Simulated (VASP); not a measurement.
A run of VASP 6.6.1 is set up as follows.

File INCAR:

```
ALGO     = Normal         # electronic algorithm
EDIFF    = 1E-6           # SCF threshold, eV
EDIFFG   = -0.005         # ionic threshold
ENCUT    = 600            # plane-wave cutoff, eV
GGA      = PE             # functional
IBRION   = 2              # ionic algorithm
ISIF     = 3              # what is computed and relaxed
ISMEAR   = -1             # smearing method
IVDW     = 12             # dispersion correction
LASPH    = T              # aspherical terms in the spheres
LCHARG   = F              # write CHGCAR
LREAL    = F              # projectors in reciprocal space
LWAVE    = F              # write WAVECAR
NELM     = 100            # most SCF steps
NSW      = 80             # ionic steps
PREC     = Accurate       # precision mode
SIGMA    = 0.02           # smearing width, eV
```

File KPOINTS:

```
k-points
0
Gamma
  12 12 2
```

File POSCAR:

```
WSe2
1.0
    3.3179375931      0.0000000000      0.0000000000
   -1.6589687966      2.8734182438      0.0000000000
    0.0000000000      0.0000000000     16.6581424200
W Se
1 2
Direct
    0.0000000000      0.0000000000      0.0000000000
    0.3333333300      0.6666666700      0.0997865200
    0.3333333300      0.6666666700      0.9002134800
```

Potentials or basis: VASP PAW PBE potentials, release 64 (W_sv, Se).

Launch:

```sh
$ cat potpaw_PBE.64/W_sv/POTCAR potpaw_PBE.64/Se/POTCAR > POTCAR
$ mpirun -np 1 vasp_std > vasp.out
```

Question: Estimate the band gap on the k mesh.

Answer: 1.65 eV (least direct gap 1.67 eV).

Question: Predict the relaxed cell.

Answer: a = 3.287 Å, b = 3.287 Å, c = 16.812 Å, α = 90.00°, β = 90.00°, γ = 120.00°.

Question: Estimate the dispersion energy per atom.

Answer: -0.338 eV.

Question: What does it give for the space group after relaxing (to 0.1 Å)?

Answer: P-6m2 (No. 187).

Forces on the atoms (eV/Å):
```
W    0.000  0.000  0.000
Se   0.000  0.000  0.005
Se   0.000  0.000 -0.005
```

Caveat: there is no dipole correction, which matters where the two faces differ; the relaxation moved the vacuum too, so the length across it says nothing of the material; spin-orbit coupling is left out, which moves the levels of the heavy elements.

The PBE+D3(BJ) cell relaxation behind this (3 atoms in its input) took 5.2 min on one MPI rank of Intel Xeon 6975P-C (Granite Rapids). The host was shared with other jobs.
